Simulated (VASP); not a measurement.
Ta, 1 atom in the cell. It takes space group Fm-3m (No. 225, cubic). The conventional cell has a = 4.233 Å, b = 4.233 Å, c = 4.233 Å, α = 90.00°, β = 90.00°, γ = 90.00°. Ta (site symmetry m-3m) has 12 Ta at 2.99 Å within 3.9 Å. This isn't the form of Ta at room conditions, which is bcc.

* Program: VASP 6.6.1
* Task: single point
* Functional: PBE
* Potentials or basis: VASP PAW PBE potentials, release 64 (Ta_pv)
* Cutoff: 500 eV
* k mesh: 8 × 8 × 8
* Occupations: gaussian, width 0.1 eV
* Spin: no spin polarisation
* Dipole correction: no
* Further INCAR settings: ALGO = Normal; EDIFF = 1e-06; NBANDS = 12

Potentials or basis: VASP PAW PBE potentials, release 64 (Ta_pv).

Launch:

```sh
$ cat potpaw_PBE.64/Ta_pv/POTCAR > POTCAR
$ mpirun -np 1 vasp_std > vasp.out
```

Hardware: 1 thread of Intel Xeon 8481C, with other jobs on the host.

Problem. Estimate the wall time of this run.

Solution. Run time: 4.8 s on 1 thread of Intel Xeon 8481C, with other jobs on the host, peak memory 0.14 GiB. Counts: scf iterations 11, k points 29.
